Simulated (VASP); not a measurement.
# MgSe (pbe) (F-43m) in VASP: a series of runs

The runs below take MgSe (pbe) through single point, with PBE.

Program: VASP 6.6.1. These are calculated values, not measurements. Logs are shortened: lines on timing, memory, paths and dates and some standing lists are left out, and cuts for length are marked.

## 1. The cell of the first run

The structure is cubic, space group F-43m (No. 216). The conventional cell has a = 5.910 Å, b = 5.910 Å, c = 5.910 Å, α = 90.00°, β = 90.00°, γ = 90.00°. Within 3.4 Å of Mg (site symmetry -43m) lie 4 Se at 2.56 Å. Within 3.4 Å of Se (site symmetry -43m) lie 4 Mg at 2.56 Å.

## 2. Single point, PBE

The input, INCAR:

```
PREC = Accurate ; ENCUT = 600
EDIFF = 1E-6 ; ISMEAR = 0
SIGMA = 0.1 ; LREAL = F
LASPH = T ; NELM = 120
ALGO = Normal ; ISIF = 2
LWAVE = F ; LCHARG = T
GGA = PE ; LELF = T
LVHAR = T ; NBANDS = 11
GGA_COMPAT = F
```

The input, KPOINTS:

```
Automatic mesh
0
Gamma
  6 6 6
```

The input, POSCAR:

```
MgSe
1.0
    0.0000000000      2.9550000000      2.9550000000
    2.9550000000      0.0000000000      2.9550000000
    2.9550000000      2.9550000000      0.0000000000
Mg Se
1 1
Direct
    0.0000000000      0.0000000000      0.0000000000
    0.2500000000      0.2500000000      0.2500000000
```

Potentials or basis: VASP PAW PBE potentials, release 64 (Mg, Se).

Command:

```bash
cat potpaw_PBE.64/Mg/POTCAR potpaw_PBE.64/Se/POTCAR > POTCAR
mpirun -np 1 vasp_std > vasp.out
```

OUTCAR:

```text
PREC = Accurate
   ENCUT = 600
   EDIFF = 1E-6
   ISMEAR = 0
   LREAL = F
   LASPH = T
   NELM = 120
   ISIF = 2
   GGA = PE

 ion  position               nearest neighbor table
   1  0.000  0.000  0.000-   2 2.56   2 2.56   2 2.56   2 2.56
   2  0.250  0.250  0.250-   1 2.56   1 2.56   1 2.56   1 2.56

  LATTYP: Found a face centered cubic cell.
 ALAT       =     5.9100000000

  Lattice vectors:

 A1 = (   0.0000000000,   2.9550000000,   2.9550000000)
 A2 = (   2.9550000000,   0.0000000000,   2.9550000000)
 A3 = (   2.9550000000,   2.9550000000,   0.0000000000)

Analysis of symmetry for initial positions (statically):
=====================================================================
 Subroutine PRICEL returns:
 Original cell was already a primitive cell.

 Routine SETGRP: Setting up the symmetry group for a
 face centered cubic supercell.

 Subroutine GETGRP returns: Found 24 space group operations
 (whereof 24 operations were pure point group operations)
 out of a pool of 48 trial point group operations.

The static configuration has the point symmetry T_d .

Analysis of symmetry for dynamics (positions and initial velocities):
=====================================================================
 Subroutine PRICEL returns:
 Original cell was already a primitive cell.

 Routine SETGRP: Setting up the symmetry group for a
 face centered cubic supercell.

 Subroutine GETGRP returns: Found 24 space group operations
 (whereof 24 operations were pure point group operations)
 out of a pool of 48 trial point group operations.

The dynamic configuration has the point symmetry T_d .

 Subroutine INISYM returns: Found 24 space group operations
 (whereof 24 operations are pure point group operations),
 and found     1 'primitive' translations

----------------------------------------------------------------------------------------

                                     Primitive cell

  volume of cell :      51.6063

  direct lattice vectors                    reciprocal lattice vectors
     0.000000000  2.955000000  2.955000000    -0.169204738  0.169204738  0.169204738
     2.955000000  0.000000000  2.955000000     0.169204738 -0.169204738  0.169204738
     2.955000000  2.955000000  0.000000000     0.169204738  0.169204738 -0.169204738

  length of vectors
     4.179001077  4.179001077  4.179001077     0.293071203  0.293071203  0.293071203

  position of ions in fractional coordinates (direct lattice)
     0.000000000  0.000000000  0.000000000
     0.250000000  0.250000000  0.250000000

  ion indices of the primitive-cell ions
   primitive index   ion index
                 1           1
                 2           2
[... 74 lines left out ...]
   NELECT =       8.0000    total number of electrons
   NUPDOWN=      -1.0000    fix difference up-down
   EMIN   =  10.00;   EMAX   =-10.00  energy-range for DOS
   EFERMI =   0.00;   METHOD = LEGACY
   ISMEAR =     0;   SIGMA  =   0.10  broadening in eV -4-tet -1-fermi 0-gaus
   EFERMI_NEDOS =   21; number of points for ismear=-14 and -15
   IALGO  =     38    algorithm
   IMIX   =      4    mixing-type and parameters
     AMIX     =   0.40;   BMIX     =  1.00
     AMIX_MAG =   1.60;   BMIX_MAG =  1.00
  volume/ion in A,a.u.               =      25.80       174.13
  Fermi-wavevector in a.u.,A,eV,Ry     =   0.879436  1.661892 10.522839  0.773407
  Thomas-Fermi vector in A             =   1.999659
   LORBIT       =      0    0 simple, 1 ext, 2 COOP (PROOUT), +10 PAW based schemes
   GGA     = PE    functional components
   LHFCALC =     F    Hartree Fock is set to
   AEXX    =    0.0000 exact exchange contribution
   IVDW    =     0    specifies the selected vdW correction
   LEPSILON=     F    determine dielectric tensor
   LRPA    =     F    only Hartree local field effects (RPA)
 non-spin polarized calculation
 Gauss-broadening in eV      SIGMA  =   0.10
  energy-cutoff  :      600.00
  volume of cell :       51.61
 maximum number of plane-waves:      1759
 NGX is ok and might be reduce to    36
   NGX = 17   NGY = 17   NGZ = 17

 number of electron       8.0000000 magnetization

 Free energy of the ion-electron system (eV)
  ---------------------------------------------------
  ext. energy  EPLUGINS =         0.00000000
  ---------------------------------------------------
  free energy    TOTEN  =        -7.50532886 eV

  energy without entropy =       -7.50532886  energy(sigma->0) =       -7.50532886

 E-fermi :   1.2176     XC(G=0):  -8.2528

 val. band max:        0.7803984709   @ k =   0.0000   0.0000   0.0000
 cond. band min:       3.5015864401   @ k =   0.0000   0.0000   0.0000
 fundamental gap:      2.7211879691
 Fermi energy:         1.2175735236

 k-point     1 :       0.0000    0.0000    0.0000
  band No.  band energies     occupation
      1     -10.8807      2.00000
      2       0.7804      2.00000
      3       0.7804      2.00000
      4       0.7804      2.00000
      5       3.5016      0.00000
      6       7.9413      0.00000
      7       7.9413      0.00000
      8       7.9413      0.00000
      9      11.1129      0.00000
     10      11.1129      0.00000
     11      12.5740      0.00000
[... 197 lines left out ...]
 k-point    16 :      -0.3333    0.5000    0.1667
  band No.  band energies     occupation
      1     -10.1038      2.00000
      2      -1.9182      2.00000
      3      -0.8875      2.00000
      4      -0.5820      2.00000
      5       5.3557      0.00000
      6       6.9594      0.00000
      7       9.3220      0.00000
      8       9.7392      0.00000
      9      12.3633      0.00000
     10      13.8403      0.00000
     11      14.3891      0.00000

------------------------ aborting loop because EDIFF is reached ----------------------------------------

  FORCE on cell =-STRESS in cart. coord.  units (eV):
  Direction    XX          YY          ZZ          XY          YZ          ZX
  --------------------------------------------------------------------------------------
  -------------------------------------------------------------------------------------
  Total        0.6672912      0.6672912      0.6672912      0.0000000     -0.0000000     -0.0000000
  in kB       20.7168421     20.7168421     20.7168421      0.0000000     -0.0000000     -0.0000000
  external PRESSURE =      20.7168421 kB  Pullay stress =       0.0000000 kB

 VOLUME and BASIS-vectors are now :
 -----------------------------------------------------------------------------
  energy-cutoff  :      600.00
  volume of cell :       51.61
      direct lattice vectors                 reciprocal lattice vectors
     0.000000000  2.955000000  2.955000000    -0.169204738  0.169204738  0.169204738
     2.955000000  0.000000000  2.955000000     0.169204738 -0.169204738  0.169204738
     2.955000000  2.955000000  0.000000000     0.169204738  0.169204738 -0.169204738

 POSITION                                       TOTAL-FORCE (eV/Angst)
 -----------------------------------------------------------------------------------
      0.00000      0.00000      0.00000        -0.000000     -0.000000     -0.000000
      1.47750      1.47750      1.47750         0.000000      0.000000      0.000000
 -----------------------------------------------------------------------------------
    total drift:                                0.000000      0.000000      0.000000

  FREE ENERGIE OF THE ION-ELECTRON SYSTEM (eV)
  ---------------------------------------------------
  free  energy   TOTEN  =        -7.5053288599 eV

  energy  without entropy=       -7.5053288599  energy(sigma->0) =       -7.50532886
```

stdout:

```text
POSCAR found type information on POSCAR MgSe
 POSCAR found :  2 types and       2 ions
 scaLAPACK will be used
 LDA part: xc-table for (Slater+PW92), standard interpolation
 POSCAR, INCAR and KPOINTS ok, starting setup
 FFT: planning ... GRIDC
 FFT: planning ... GRID_SOFT
 FFT: planning ... GRID
 WAVECAR not read
 entering main loop
```

It took 34 s on 1 thread of Intel Xeon 8259CL, shared host; peak memory 0.21 GiB.

Results:

* Free energy: -7.5053 eV
* Pressure: 2.1 GPa
* Band gap on the k mesh: 2.72 eV, direct

Levels at points of the mesh, in eV from the valence-band top:
| k point | band 1 | band 2 | band 3 | band 4 | band 5 | band 6 | band 7 | band 8 | band 9 |
| --- | --- | --- | --- | --- | --- | --- | --- | --- | --- |
| (0.00, 0.00, 0.00) | -11.66 | 0.00 | 0.00 | 0.00 | 2.72 | 7.16 | 7.16 | 7.16 | 10.33 |
| (0.50, 0.00, 0.00) | -11.08 | -3.27 | -0.37 | -0.37 | 4.28 | 6.96 | 6.96 | 8.25 | 11.70 |
| (0.50, 0.50, 0.00) | -10.89 | -2.99 | -1.13 | -1.13 | 3.42 | 4.91 | 10.88 | 11.41 | 11.41 |

As with any semilocal functional, this PBE gap is likely too small.

[end of part 1 of 2]
